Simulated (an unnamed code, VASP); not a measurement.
Be7S in VASP and in the unnamed code

```
Be S
1.0
     6.78501    0.00000    0.00000
     0.00000    2.19126    2.64255
     0.00000   -2.19126    2.64255
Be S
7 1
Direct
  0.50000 0.76304 0.76304
  0.50000 0.22028 0.22028
  0.69995 0.73277 0.25109
  0.30005 0.73277 0.25109
  0.30005 0.25109 0.73277
  0.69995 0.25109 0.73277
  0.00000 0.57635 0.57635
  0.00000 0.97254 0.97254
```

Alike in both runs: task single point; functional r2SCAN; k mesh 6 × 10 × 10; occupations gaussian, width 0.1 eV; no spin polarisation.

|  | VASP | unnamed code |
| --- | --- | --- |
| version | VASP 6.6.1 | unnamed code |
| potentials or method | VASP PAW PBE potentials, release 64 (Be, S) | scalar-relativistic, plane waves, PAW |
| plane-wave cutoff (eV) | 520 | 500 |
| valence electrons in the cell | 20 | 20 |

The unnamed code gave:

```
gap on the k mesh at the Fermi level (eV)                     : none
pressure (GPa)                                                : 0.2
traceless stress, the component that is largest in VASP (GPa) : 0.53
rms of the force components (eV/Å)                            : 0.021
```

Problem. Estimate VASP's values.

Solution. gap on the k mesh at the Fermi level (eV): none; pressure (GPa): 0.4; traceless stress, the component that is largest in VASP (GPa): 0.60; rms of the force components (eV/Å): 0.019.

VASP's potentials were made for PBE, not for r2SCAN. Atom by atom the forces differ by 0.006 eV/Å (rms over components). A gap of «none» marks a metal or a gap that the smearing closes. With one functional, cell and mesh, what is left measures potentials, basis and numerics.

Time and hardware:

|  | VASP | unnamed code |
| --- | --- | --- |
| wall time | not given | 12 min |
| run on | 1 core | 1 thread |
| processor | Intel Xeon 6975P-C (Granite Rapids) | AMD EPYC 7R43 (Zen 3) |
| launch command | `mpirun -np 1 vasp_std > vasp.out` | `dft run input.yaml --threads 1 --pin off --max-ram 2560MiB --backend cpu --events-out ev --progress --plain --runs-dir out` |

Each run was timed once on a host shared with other jobs, which can slow it. A run may also have computed things that aren't shown. The unnamed code was a development build.
